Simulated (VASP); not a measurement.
GeCN2, 4 atoms in the cell. The typed cell holds 4 atoms: a = 5.340 Å, b = 5.340 Å, c = 5.340 Å, α = 39.26°, β = 39.26°, γ = 39.26°.  This cell differs from its parent crystal: one atom moved.

```yaml
Program: VASP 6.6.1
Task: single point
Functional: PBEsol
Potentials_or_basis: VASP PAW PBE potentials, release 64 (Ge_d, C, N)
Cutoff: 520 eV
k_mesh: 9 × 9 × 9
Occupations: gaussian, width 0.02 eV
Spin: no spin polarisation
Dipole_correction: no
Further_INCAR_settings: ALGO = Normal; EDIFF = 1e-06; NBANDS = 22
```

Potentials or basis: VASP PAW PBE potentials, release 64 (Ge_d, C, N).

The run is started by

```bash
$ cat potpaw_PBE.64/Ge_d/POTCAR potpaw_PBE.64/C/POTCAR potpaw_PBE.64/N/POTCAR > POTCAR
$ mpirun -np 1 vasp_std > vasp.out
```

Hardware: 1 thread of Intel(R) Xeon(R) 6975P-C (Granite Rapids) (shared host).

Question: Estimate the wall time of this run.

Answer: It took 4.5 min on 1 thread of Intel(R) Xeon(R) 6975P-C (Granite Rapids) (shared host), peak memory 0.57 GiB. Counts: scf iterations 14, k points 365.
